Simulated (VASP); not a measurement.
# NiO (rock salt type): single point with PBE

Crystal: NiO (rock salt type).

```
Ni O
1.0
     0.00000    2.03737    2.03737
     2.03737    0.00000    2.03737
     2.03737    2.03737    0.00000
Ni O
1 1
Direct
  0.00000 0.00000 0.00000
  0.50000 0.50000 0.50000
```

```json
{
 "Program": "VASP 6.6.1",
 "Task": "single point",
 "Functional": "PBE",
 "Potentials or basis": "VASP PAW PBE potentials, release 64 (Ni, O)",
 "Cutoff": "520 eV",
 "k mesh": "45 × 45 × 45",
 "Occupations": "fermi-dirac, width 0.0612256 eV",
 "Spin": "no spin polarisation",
 "Dipole correction": "no",
 "Further INCAR settings": "ALGO = Normal; EDIFF = 1e-07; NBANDS = 15"
}
```

| Property | Result |
| --- | --- |
| Pressure | 15.0 GPa |
| Band gap on the k mesh | zero (band 8 reaches 10.44 eV, above the bottom of band 9 at 7.29 eV) |

Levels at points of the mesh, in eV from the Fermi level:
| k point | band 6 | band 7 | band 8 | band 9 | band 10 | band 11 |
| --- | --- | --- | --- | --- | --- | --- |
| (0.00, 0.00, 0.00) | -2.13 | -2.13 | -1.75 | -1.75 | 2.02 | 18.03 |

Wall time 3.3 min on 1 thread of Intel(R) Xeon(R) 6975P-C (Granite Rapids), with other jobs on the host, peak memory 0.66 GiB.

Caveat: the run has no spin polarisation; semilocal functionals often make such compounds metallic where correlation or magnetic order opens a gap, which also shifts bond lengths. Spin polarisation is off, so any magnetic state and its effect on volume and gap are missing.
